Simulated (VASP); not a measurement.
Runs of VASP 6.6.1 on Ti. The structure is that of space group P6/mmm (No. 191), or close to it. The cells are those of the table. This isn't the form of Ti at room conditions, which is hcp.

```tsv
task	cell	k mesh	cutoff (eV)	gap on the mesh (eV)	pressure (GPa)
single point	a = 4.470, b = 4.470, c = 2.774 Å, angles 90.0, 90.0, 120.0°, 3 atoms	12 × 12 × 14	520	none	8.6
single point	a = 4.600, b = 4.600, c = 2.820 Å, angles 90.0, 90.0, 120.0°, 3 atoms	6 × 6 × 6	520	none	-1.0
single point	a = 4.419, b = 4.419, c = 2.747 Å, angles 90.0, 90.0, 120.0°, 3 atoms	12 × 12 × 14	520	none	13.7
relaxation of shape and atoms at fixed volume	relaxed from a = 4.719, b = 4.719, c = 2.912 Å, angles 90.0, 90.0, 120.0°, 3 atoms	12 × 12 × 14	600	none	-9.2
single point	a = 4.367, b = 4.367, c = 2.720 Å, angles 90.0, 90.0, 120.0°, 3 atoms	12 × 12 × 14	520	none	(a)
```

Alike in all rows: level r2SCAN; potentials or basis VASP PAW PBE potentials, release 64 (Ti_sv); no spin polarisation; smearing gaussian 0.1 eV.

Question: Estimate the missing entries.

Answer: (a) 19.4.

Caveats: some runs use coarse meshes; the PAW data sets were made with another functional, which shifts forces and pressure a little; the cell stands under pressure (at least some runs).

A gap of «none» marks levels without a gap at the run's occupations.

Wall time of the runs with 3 atoms in the input: r2SCAN cell relaxation, 12 min on 4 MPI ranks of virtual AMD Turin; r2SCAN single point (4 runs), 5 to 22 min each on one MPI rank of AMD EPYC 7R43 (Zen 3). Launch command of the longest: `mpirun -np 1 vasp_std > vasp.out`. Each time covers all that its run computed. The hosts were shared, so the times are rough.
